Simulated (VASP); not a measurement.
The system is TaN.

```xyz
4
Lattice="1.5366 0.9169 2.5184 1.5068 -0.9226 -2.4982 -1.5463 4.5432 -2.4978" Properties=species:S:1:pos:R:3 pbc="T T T"
Ta    0.0665    1.6846   -2.5364
Ta   -0.0672    0.2428    0.2542
N     0.1621    3.5507   -1.4119
N     1.3160    0.8699   -1.2815
```

```yaml
Program: VASP 6.6.1
Task: relaxation of cell and atoms
Functional: PBE
Potentials_or_basis: VASP PAW PBE potentials, release 64 (Ta_pv, N)
Cutoff: 600 eV
k_mesh: 8 × 8 × 8
Occupations: gaussian, width 0.2 eV
Spin: no spin polarisation
```

At the start: pressure 43.3 GPa; volume 10.41 Å³/atom.

Problem. How do energy, volume and symmetry change on relaxing?

Solution. Over 33 steps the energy falls by 484.8 meV/atom and the volume is 10.80 Å³/atom (+3.7 %); space group P1 (No. 1, to 0.1 Å) before, Fm-3m (No. 225, to 0.1 Å).

Step by step:
```tsv
step	energy change (eV)	largest force (eV/Å)	pressure (GPa)	volume (Å³)
1	0.0000	6.3741	43.34	41.62
2	1.6562	0.7321	-45.51	60.82
3	-1.2871	1.7412	-16.52	47.48
4	-1.3433	1.9298	-11.62	46.64
5	-1.3581	2.1127	-6.71	45.89
6	-1.6736	1.0198	2.49	43.99
7	-1.6866	0.8059	5.73	43.54
8	-1.7193	0.4728	-5.93	45.04
9	-1.7334	0.4154	-2.11	44.50
10	-1.7551	0.3431	0.40	44.04
11	-1.7564	0.3811	1.25	43.90
12	-1.7713	0.4137	-1.33	44.13
13	-1.7795	0.6312	-5.52	44.55
14	-1.7828	0.6555	-5.53	44.53
15	-1.7925	0.7235	-5.51	44.47
16	-1.8093	0.8262	-5.25	44.34
17	-1.8123	0.9126	-3.67	44.07
18	-1.8174	0.8747	-4.67	44.21
19	-1.8361	0.8362	-3.28	43.97
20	-1.8730	0.6978	1.31	43.24
21	-1.8388	0.5965	12.64	41.81
22	-1.8790	0.6576	4.02	42.86
23	-1.8995	0.5235	2.43	43.01
24	-1.9237	0.2602	-1.61	43.46
25	-1.9297	0.2278	-0.47	43.29
26	-1.9324	0.1965	0.96	43.09
27	-1.9350	0.1333	0.12	43.20
28	-1.9363	0.0862	-0.95	43.33
29	-1.9379	0.0683	-0.02	43.21
30	-1.9380	0.0675	0.34	43.16
31	-1.9386	0.0535	0.01	43.20
32	-1.9388	0.0457	-0.31	43.24
33	-1.9390	0.0248	0.12	43.18
```

Final structure:
```
Ta N
1.0
     1.55600    0.89886    2.54125
     1.55910   -0.90011   -2.54230
    -1.55798    4.54935   -2.55736
Ta N
2 2
Direct
  0.99971 0.49910 0.50011
  0.00048 0.00025 0.99988
  0.49963 0.25030 0.74990
  0.50018 0.75036 0.25011
```

Caveat: the highest band is partly filled, so the run has too few bands.

The PBE cell relaxation behind this (4 atoms in its input) took 45 min of wall time on one MPI rank of Intel Xeon 6975P-C (Granite Rapids). The command was `mpirun -np 1 vasp_std > vasp.out`. The host was shared, so the time is rough.
